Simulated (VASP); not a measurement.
# LaSi11O23 (a cell with a defect) in VASP: single point with PBE

Aim: the single point of LaSi11O23 (a cell with a defect) with PBE.

All numbers are computed with VASP 6.6.1; they aren't measurements. Logs are shortened: lines on timing, memory, paths and dates and some standing lists are left out, and cuts for length are marked.

## Step 1: The cell of the first run

The cell holds a defect, 35 atoms: a = 7.454 Å, b = 7.454 Å, c = 10.042 Å, α = 70.32°, β = 70.32°, γ = 71.37°.

## Step 2: Single point, PBE, collinear spin

Contents of INCAR:

```
SYSTEM = LaSi11O23
  ALGO = Normal
  EDIFF = 1E-6
  ENCUT = 520
  GGA = PE
  GGA_COMPAT = .FALSE.
  ISIF = 2
  ISMEAR = -1
  ISPIN = 2
  LASPH = .TRUE.
  LCHARG = .FALSE.
  LMAXMIX = 6
  LORBIT = 11
  LREAL = Auto
  LWAVE = .FALSE.
  MAGMOM = 0 0 0 0 0.08 0 0 0 0 0 0 0.04 0 0.06 0 0 0 0.01 0 0 0 0 0 0 0 0 0 0 0 0 0 0 0 0.08 0.04
  NBANDS = 124
  NELM = 200
  NUPDOWN = 1.0
  PREC = Accurate
  SIGMA = 0.01
```

Contents of KPOINTS:

```
Automatic mesh
0
Gamma
  1 1 1
  0.25 0.25 0.25
```

Contents of POSCAR:

```
LaSi11O23
1.0
   -2.5104095100      4.3481568300      5.5092742100
    5.0208190300      0.0000000000      5.5092742100
    5.0208190300      8.6963136500      0.0000000000
Si O La
11 23 1
Direct
    0.4024102004      0.8973076762      0.0484039868
    0.8867158025      0.4342912594      0.2601869739
   -0.0040217629     -0.0040069367      0.2561406858
    0.5009321955      0.4924032035      0.0057626621
    0.0597578538      0.5737471009      0.4415338103
    0.5891199613      0.0634019582      0.2077712520
    0.4089859973      0.9872503188      0.5441673182
    0.8975085059      0.4362122287      0.7807424804
    0.0075680183      0.0134298831      0.7628313423
    0.1047666135      0.5777621276      0.9321648078
    0.6093457365      0.0818319049      0.7285518586
    0.0337192681      0.5004630679      0.3176381368
    0.5423593994      0.9441099398      0.1199284431
    0.0572795598      0.8078520108      0.3910432517
    0.5765077249      0.2898080242      0.1176068703
    0.1757735745      0.0044132327      0.1095399438
    0.6639613264      0.5169640301      0.3351786317
    0.5835968647      0.3049201567      0.7227308417
    0.8110698564      0.9615233188      0.2248876359
    0.4208712586      0.6625833164      0.0931200615
    0.9441822688      0.1941955154      0.3064905792
    0.4341636594      0.0600947363      0.3671418113
    0.9408744758      0.5151510622      0.0815185517
    0.0770166737      0.5013762589      0.8039932814
    0.5412604004      1.0950676119      0.5829207788
    0.0847375940      0.8140810628      0.8800741313
    0.1774481733      0.0770181991      0.6161887712
    0.6878093225      0.5425814524      0.8690026035
    0.3232910534      0.4737552994      0.9548937164
    0.8385685012      0.9657009879      0.7186317054
    0.4638819322      0.7562197839      0.6032984418
    0.9306840532      0.1981933303      0.8372409884
    0.4629896908     -0.0287511737      0.8714952993
    0.9142721860      0.5150973239      0.6041657065
    0.4435300943      0.5041009745      0.5477385749
```

Potentials or basis: VASP PAW PBE potentials, release 64 (Si, O, La).

Started as:

```console
$ cat potpaw_PBE.64/Si/POTCAR potpaw_PBE.64/O/POTCAR potpaw_PBE.64/La/POTCAR > POTCAR
$ mpirun -np 1 vasp_std > vasp.out
```

OUTCAR:

```text
SYSTEM = LaSi11O23
   EDIFF = 1E-6
   ENCUT = 520
   GGA = PE
   ISIF = 2
   ISMEAR = -1
   ISPIN = 2
   LASPH = .TRUE.
   LORBIT = 11
   LREAL = Auto
   NELM = 200
   NUPDOWN = 1.0
   PREC = Accurate

 ion  position               nearest neighbor table
   1  0.402  0.897  0.048-  33 1.62  13 1.62  16 1.62  20 1.62   4 3.01   3 3.07  11 3.10
   2  0.887  0.434  0.260-  17 1.59  23 1.64  21 1.64  12 1.66   3 3.12  10 3.13   5 3.13
   3  0.996  0.996  0.256-  21 1.61  16 1.62  19 1.62  14 1.65   5 3.05   1 3.07   6 3.09   2 3.12

   4  0.501  0.492  0.006-  15 1.61  20 1.63  29 1.63  28 1.63   1 3.01   8 3.06  10 3.10
   5  0.060  0.574  0.442-  12 1.60  34 1.63  14 1.64   3 3.05   2 3.13   8 3.13  35 3.21
   6  0.589  0.063  0.208-  15 1.61  13 1.62  22 1.63  19 1.63   3 3.09   7 3.11
   7  0.409  0.987  0.544-  31 1.58  22 1.64  27 1.64  25 1.66   9 3.05  11 3.09   6 3.11
   8  0.898  0.436  0.781-  28 1.61  32 1.63  34 1.64  24 1.67   9 3.04   4 3.06  10 3.08   5 3.13

   9  0.008  0.013  0.763-  27 1.63  26 1.63  30 1.64  32 1.64  11 2.97   8 3.04   7 3.05  10 3.09

  10  0.105  0.578  0.932-  23 1.62  29 1.62  26 1.63  24 1.66   8 3.08   9 3.09   4 3.10   2 3.13

  11  0.609  0.082  0.729-  18 1.59  33 1.63  30 1.64  25 1.67   9 2.97   7 3.09   1 3.10  35 3.15

  12  0.034  0.500  0.318-   5 1.60   2 1.66
  13  0.542  0.944  0.120-   6 1.62   1 1.62
  14  0.057  0.808  0.391-   5 1.64   3 1.65
  15  0.577  0.290  0.118-   4 1.61   6 1.61
  16  0.176  0.004  0.110-   3 1.62   1 1.62
  17  0.664  0.517  0.335-   2 1.59  35 2.21
  18  0.584  0.305  0.723-  11 1.59  35 2.21
  19  0.811  0.962  0.225-   3 1.62   6 1.63
  20  0.421  0.663  0.093-   1 1.62   4 1.63
  21  0.944  0.194  0.306-   3 1.61   2 1.64
  22  0.434  0.060  0.367-   6 1.63   7 1.64
  23  0.941  0.515  0.082-  10 1.62   2 1.64
  24  0.077  0.501  0.804-  10 1.66   8 1.67
  25  0.541  0.095  0.583-   7 1.66  11 1.67  35 2.82
  26  0.085  0.814  0.880-   9 1.63  10 1.63
  27  0.177  0.077  0.616-   9 1.63   7 1.64
  28  0.688  0.543  0.869-   8 1.61   4 1.63
  29  0.323  0.474  0.955-  10 1.62   4 1.63
  30  0.839  0.966  0.719-  11 1.64   9 1.64
  31  0.464  0.756  0.603-   7 1.58  35 2.19
  32  0.931  0.198  0.837-   8 1.63   9 1.64
  33  0.463  0.971  0.871-   1 1.62  11 1.63
  34  0.914  0.515  0.604-   5 1.63   8 1.64
  35  0.444  0.504  0.548-  31 2.19  17 2.21  18 2.21  25 2.82  11 3.15   5 3.21

  LATTYP: Found a base centered monoclinic cell.
 ALAT       =    12.1085520629
 B/A-ratio  =     0.7181959996
 C/A-ratio  =     0.8293013073
 COS(beta)  =    -0.4146506542

  Lattice vectors:

 A1 = (   2.5104095100,  -4.3481568300,  -5.5092742100)
 A2 = (  -5.0208190300,   0.0000000000,  -5.5092742100)
 A3 = (   5.0208190300,   8.6963136500,   0.0000000000)

Analysis of symmetry for initial positions (statically):
=====================================================================
 Subroutine PRICEL returns:
 Original cell was already a primitive cell.

 Routine SETGRP: Setting up the symmetry group for a
 base centered monoclinic supercell.

 Subroutine GETGRP returns: Found  1 space group operations
 (whereof  1 operations were pure point group operations)
 out of a pool of  4 trial point group operations.

The static configuration has the point symmetry C_1 .

Analysis of symmetry for dynamics (positions and initial velocities):
=====================================================================
 Subroutine PRICEL returns:
 Original cell was already a primitive cell.

 Routine SETGRP: Setting up the symmetry group for a
 base centered monoclinic supercell.

 Subroutine GETGRP returns: Found  1 space group operations
 (whereof  1 operations were pure point group operations)
 out of a pool of  4 trial point group operations.

The dynamic configuration has the point symmetry C_1 .

Analysis of structural, dynamic, and magnetic symmetry:
=====================================================================
 Subroutine PRICEL returns:
 Original cell was already a primitive cell.

 Routine SETGRP: Setting up the symmetry group for a
[... 133 lines left out ...]
   dimension x,y,z NGX =    56 NGY =   56 NGZ =   80
   dimension x,y,z NGXF=   112 NGYF=  112 NGZF=  160
   ions per type =              11  23   1
   NGX,Y,Z   is equivalent  to a cutoff of  12.49, 12.49, 13.24 a.u.
   NGXF,Y,Z  is equivalent  to a cutoff of  24.98, 24.98, 26.49 a.u.
 SYSTEM =  LaSi11O23
   PREC   = accura    normal or accurate (medium, high low for compatibility)
   ISTART =      0    job   : 0-new  1-cont  2-samecut
   ICHARG =      2    charge: 1-file 2-atom 10-const
   ISPIN  =      2    spin polarized calculation?
   LNONCOLLINEAR =      F non collinear calculations
   LSORBIT =      F    spin-orbit coupling
   LASPH  =      T    aspherical Exc in radial PAW
   ENCUT  =  520.0 eV  38.22 Ry    6.18 a.u.  13.86 13.86 18.67*2*pi/ulx,y,z
   NELM   =    200;   NELMIN=  2; NELMDL= -5     # of ELM steps
   EDIFF  = 0.1E-05   stopping-criterion for ELM
   LREAL  =      T    real-space projection
   EDIFFG = 0.1E-04   stopping-criterion for IOM
   NSW    =      0    number of steps for IOM
   IBRION =     -1    ionic relax: 0-MD 1-quasi-New 2-CG
   NFREE  =      0    steps in history (QN), initial steepest desc. (CG)
   ISIF   =      2    stress and relaxation
   ISYM   =      2    0-nonsym 1-usesym 2-fastsym
   POTIM  = 0.5000    time-step for ionic-motion
   TEBEG  =    0.0;   TEEND  =   0.0 temperature during run
   PSTRESS=    0.0 pullay stress
   NELECT =     193.0000    total number of electrons
   NUPDOWN=       1.0000    fix difference up-down
   EMIN   =  10.00;   EMAX   =-10.00  energy-range for DOS
   EFERMI =   0.00;   METHOD = LEGACY
   ISMEAR =    -1;   SIGMA  =   0.01  broadening in eV -4-tet -1-fermi 0-gaus
   EFERMI_NEDOS =   21; number of points for ismear=-14 and -15
   IALGO  =     38    algorithm
   IMIX   =      4    mixing-type and parameters
     AMIX     =   0.40;   BMIX     =  1.00
     AMIX_MAG =   1.60;   BMIX_MAG =  1.00
  volume/ion in A,a.u.               =      13.75        92.76
  Fermi-wavevector in a.u.,A,eV,Ry     =   1.207395  2.281645 19.834596  1.457802
  Thomas-Fermi vector in A             =   2.343034
   LORBIT       =     11    0 simple, 1 ext, 2 COOP (PROOUT), +10 PAW based schemes
   GGA     = PE    functional components
   LHFCALC =     F    Hartree Fock is set to
   AEXX    =    0.0000 exact exchange contribution
   IVDW    =     0    specifies the selected vdW correction
   LEPSILON=     F    determine dielectric tensor
   LRPA    =     F    only Hartree local field effects (RPA)
 spin polarized calculation
  energy-cutoff  :      520.00
  volume of cell :      481.10
 maximum number of plane-waves:     12934
 NGX is ok and might be reduce to    56
   NGX = 27   NGY = 27   NGZ = 37

 number of electron     193.0000002 magnetization       1.0001044

 Free energy of the ion-electron system (eV)
  ---------------------------------------------------
  ext. energy  EPLUGINS =         0.00000000
  ---------------------------------------------------
  free energy    TOTEN  =      -273.93109751 eV

  energy without entropy =     -273.93109751  energy(sigma->0) =     -273.93109751

 E-fermi :   1.6733     XC(G=0):  -8.9991

 val. band max:        2.7633523136   @ k =   0.2500   0.2500   0.2500
 cond. band min:       4.5451910860   @ k =   0.2500   0.2500   0.2500
 fundamental gap:      1.7818387724
 Fermi energy:         3.0978231040

 spin component 1

 k-point     1 :       0.2500    0.2500    0.2500
  band No.  band energies     occupation
      1     -27.8841      1.00000
      2     -18.1698      1.00000
      3     -17.8440      1.00000
      4     -17.7302      1.00000
      5     -17.5601      1.00000
      6     -17.5219      1.00000
[... 100 lines left out ...]
    107       7.9834      0.00000
    108       8.6030      0.00000
 Fermi energy:         1.6732919628

 spin component 2

 k-point     1 :       0.2500    0.2500    0.2500
  band No.  band energies     occupation
      1     -27.8500      1.00000
      2     -18.1507      1.00000
      3     -17.8315      1.00000
      4     -17.6940      1.00000
      5     -17.5350      1.00000
      6     -17.5033      1.00000
[... 100 lines left out ...]
    107       8.1347      0.00000
    108       8.6539      0.00000
 [bands above 108 left out]

------------------------ aborting loop because EDIFF is reached ----------------------------------------

  FORCE on cell =-STRESS in cart. coord.  units (eV):
  Direction    XX          YY          ZZ          XY          YZ          ZX
  --------------------------------------------------------------------------------------
  -------------------------------------------------------------------------------------
  Total        8.9576564      4.4019809      5.2678749     -3.2278109     -0.9788930      0.2936939
  in kB       29.8312077     14.6596832     17.5433243    -10.7494074     -3.2599555      0.9780732
  external PRESSURE =      20.6780717 kB  Pullay stress =       0.0000000 kB

 VOLUME and BASIS-vectors are now :
 -----------------------------------------------------------------------------
  energy-cutoff  :      520.00
  volume of cell :      481.10
      direct lattice vectors                 reciprocal lattice vectors
    -2.510409510  4.348156830  5.509274210    -0.099585346  0.057495626  0.090756056
     5.020819030  0.000000000  5.509274210     0.099585346 -0.057495626  0.090756056
     5.020819030  8.696313650  0.000000000     0.049792673  0.086243439 -0.045378028

 POSITION                                       TOTAL-FORCE (eV/Angst)
 -----------------------------------------------------------------------------------
      3.73803      2.17068      7.16050         0.001368     -0.003479     -0.000069
      1.26083      6.11825      7.27779        -0.057547      0.009593      0.039321
      3.78642      6.55815     10.97432         0.004151      0.024354      0.000671
      1.24366      2.22825      5.47256        -0.012638      0.011664     -0.006013
      4.94753      4.09955      3.49015        -0.022294      0.036141     -0.002823
     -0.11742      4.36843      3.59492        -0.013072     -0.007726      0.000929
[... 27 lines left out ...]
      3.32442      9.22941      7.87479        -0.000251      0.018959     -0.006173
      4.16765      6.69184      5.22076         0.009769      0.029550      0.051212
 -----------------------------------------------------------------------------------
    total drift:                                0.006662     -0.014428      0.011647

  FREE ENERGIE OF THE ION-ELECTRON SYSTEM (eV)
  ---------------------------------------------------
  free  energy   TOTEN  =      -273.9310975092 eV

  energy  without entropy=     -273.9310975092  energy(sigma->0) =     -273.93109751

 total charge

# of ion       s       p       d       f       tot
--------------------------------------------------
    1        0.642   0.989   0.000   0.000   1.631
    2        0.646   0.983   0.000   0.000   1.629
    3        0.642   0.982   0.000   0.000   1.625
    4        0.639   0.980   0.000   0.000   1.619
    5        0.684   0.933   0.000   0.000   1.616
    6        0.638   0.987   0.000   0.000   1.625
[... 27 lines left out ...]
   34        1.553   3.654   0.000   0.000   5.207
   35        2.027   5.667   0.737   0.275   8.706
--------------------------------------------------
tot         44.847 100.688   0.737   0.275 146.547

 magnetization (x)

# of ion       s       p       d       f       tot
--------------------------------------------------
    1        0.000   0.000   0.000   0.000   0.000
    2        0.002   0.004   0.000   0.000   0.006
    3        0.003   0.004   0.000   0.000   0.007
    4        0.000   0.000   0.000   0.000   0.000
    5        0.085   0.128   0.000   0.000   0.212
    6        0.000   0.000   0.000   0.000   0.000
[... 27 lines left out ...]
   34        0.006   0.068   0.000   0.000   0.074
   35        0.004   0.017   0.036   0.009   0.066
--------------------------------------------------
tot          0.124   0.322   0.036   0.009   0.491
```

Wall time 5 min (1 thread of Oxide Virtual Turin-like, shared host); peak memory 0.74 GiB.

What came out:

```
Free energy                                           : -273.9311 eV
Pressure                                              : 2.1 GPa
Largest force                                         : 0.111 eV/Å
Net moment                                            : 1.00 μB per cell
Site moments                                          : Si +0.00, +0.01, +0.21, -0.00 (each value once); O +0.04, +0.00, +0.05, +0.01, -0.00, +0.07 (each value once); La +0.07 μB
Valence electrons inside the program's atomic spheres : Si 1.63, 1.62, 1.65, 1.59, 1.61 (each value once); O 5.22, 5.24, 5.20, 5.26, 5.14, 5.23, 5.21, 5.15 (each value once); La 8.71
```

Forces on the atoms (eV/Å):
```
Si   0.001 -0.003  0.000
Si  -0.058  0.010  0.039
Si   0.004  0.024  0.001
Si  -0.013  0.012 -0.006
Si  -0.022  0.036 -0.003
Si  -0.013 -0.008  0.001
Si   0.030 -0.051  0.035
Si   0.006 -0.031  0.005
Si   0.004  0.023  0.008
Si  -0.018 -0.001  0.001
Si  -0.050 -0.007 -0.049
O   -0.008 -0.042 -0.039
O    0.014 -0.008 -0.001
O    0.004 -0.015  0.023
O   -0.011 -0.005 -0.007
O    0.000  0.009 -0.004
O    0.094  0.006 -0.058
O    0.062 -0.020  0.050
O    0.010  0.004 -0.002
O    0.003 -0.010  0.006
O    0.007 -0.022  0.010
O   -0.007  0.013  0.009
O   -0.002  0.018 -0.009
O   -0.002  0.007  0.008
O    0.005  0.000 -0.002
O   -0.003 -0.013 -0.006
O    0.002  0.008  0.015
O    0.007  0.005 -0.018
O    0.008  0.012  0.010
O    0.007 -0.004 -0.009
O   -0.062  0.012 -0.070
O   -0.007 -0.004  0.001
O   -0.005  0.000  0.015
O    0.000  0.019 -0.006
La   0.010  0.030  0.051
```

Caveat: the k points lie up to 0.92 Å⁻¹ apart, too coarse for converged energies, forces and pressures; spin-orbit coupling is left out, which moves the levels of the heavy elements; the total moment is fixed, so each spin has its own Fermi level and the state may be an excited one.
